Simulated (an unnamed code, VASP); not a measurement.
## Two plane-wave programs on SiS3

```
Si S
1.0
     4.24057    0.00000    0.00000
     0.00000    4.24057    0.00000
     0.00000    0.00000    4.24057
Si S
1 3
Direct
  0.00000 0.00000 0.00000
  0.00000 0.50000 0.50000
  0.50000 0.00000 0.50000
  0.50000 0.50000 0.00000
```

Alike in both runs: task single point; functional r2SCAN; k mesh 4 × 4 × 4; occupations gaussian, width 0.1 eV; no spin polarisation.

|  | VASP | unnamed code |
| --- | --- | --- |
| version | VASP 6.6.1 | unnamed code |
| potentials or method | VASP PAW PBE potentials, release 64 (Si, S) | scalar-relativistic, plane waves, PAW |
| plane-wave cutoff (eV) | 520 | 500 |
| valence electrons in the cell | 22 | 22 |

|  | VASP | unnamed code | unnamed code less VASP |
| --- | --- | --- | --- |
| gap on the k mesh at the Fermi level (eV) | none | none | - |
| pressure (GPa) | -6.5 | -6.4 | +0.11 |

VASP's potentials were made for PBE, not for r2SCAN. A gap of «none» marks a metal or a gap that the smearing closes.

The k mesh is coarse, so the values compare programs but aren't converged.

Run times:

- unnamed code: 1.5 s of wall time on 1 thread of an Intel Xeon 6975P-C (Granite Rapids), started by `dft run input.yaml --threads 1 --pin off --max-ram 2560MiB --backend cpu --events-out ev --progress --plain --runs-dir out`.

Each run was timed once on a host shared with other jobs, which can slow it. A run may also have computed things that aren't shown. The unnamed code was a development build.
